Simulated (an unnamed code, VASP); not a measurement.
Pd in VASP and in the unnamed code

INCAR

```
ALGO     = Normal         # electronic algorithm
EDIFF    = 1E-6           # SCF threshold, eV
ENCUT    = 520            # plane-wave cutoff, eV
ISIF     = 2              # what is computed and relaxed
ISMEAR   = -1             # smearing method
ISPIN    = 2              # spin polarisation
LASPH    = True           # aspherical terms in the spheres
LCHARG   = False          # write CHGCAR
LMAXMIX  = 4              # l up to which the mixer works
LORBIT   = 11             # projections on sites
LREAL    = False          # projectors in reciprocal space
LWAVE    = False          # write WAVECAR
MAGMOM   = 0.5            # initial moments
NBANDS   = 15             # bands
NELM     = 150            # most SCF steps
PREC     = Accurate       # precision mode
SIGMA    = 0.05           # smearing width, eV
```

The input KPOINTS:

```
k-points
0
Gamma
  15 15 15
```

File POSCAR:

```
Pd
1.0
    0.0000000000      1.9202771092      1.9202771092
    1.9202771092      0.0000000000      1.9202771092
    1.9202771092      1.9202771092      0.0000000000
Pd
1
Direct
    0.0000000000      0.0000000000      0.0000000000
```

Input for the unnamed code:

```yaml
crystal:
  lattice:
    - [0.0, 1.9202771092, 1.9202771092]
    - [1.9202771092, 0.0, 1.9202771092]
    - [1.9202771092, 1.9202771092, 0.0]
  atoms:
    - { symbol: Pd, position: [0.0, 0.0, 0.0], spin: 0.5 }
hamiltonian:
  xc: lda
  pseudopotentials:
    kind: paw
    paw:
      Pd: "pseudopotentials/Pd.paw"
basis:
  ecutwfc: 420
  fft_grid_basis: typed
kpoints:
  mp_grid: { grid: [15, 15, 15], shift: [0, 0, 0] }
magnetization:
  spin_polarized: true
scf:
  occupations: { method: fermi_dirac, width: 0.05 }
  lower_state_search: "off"
output:
  stress: true
```

Alike in both runs: task single point; functional LDA; k mesh 15 × 15 × 15; occupations fermi-dirac, width 0.05 eV; collinear spin.

|  | VASP | unnamed code |
| --- | --- | --- |
| version | VASP 6.6.1 | unnamed code |
| potentials or method | VASP PAW LDA potentials, release 64 (Pd), cutoff 520 eV | plane waves (420 eV) with PAW, scalar-relativistic |
| valence electrons in the cell | 10 | 18 |

|  | VASP | unnamed code | unnamed code less VASP |
| --- | --- | --- | --- |
| pressure (GPa) | 0.0 | -0.3 | -0.28 |
| net moment per atom (μB) | 0.00 | 0.00 | 0.000 |

LDA's correlation is that of Perdew and Zunger in VASP and of Perdew and Wang (1992) in the unnamed code. VASP's potentials hold 10 valence electrons a cell and the unnamed code's 18, so a difference there can come from the potentials and not from the codes. The unnamed code's warnings: seeded moment not kept.

Run times:

- unnamed code: 3.1 s of wall time on 2 threads of an Arm Neoverse V1, started by `dft run input.yaml --threads 2 --pin off --max-ram 5120MiB --backend cpu --events-out ev --progress --plain --runs-dir out`.

Each time is that of a single run on a host shared with other jobs, which can slow it. A run may also have computed things that aren't shown. The unnamed code was a development build.
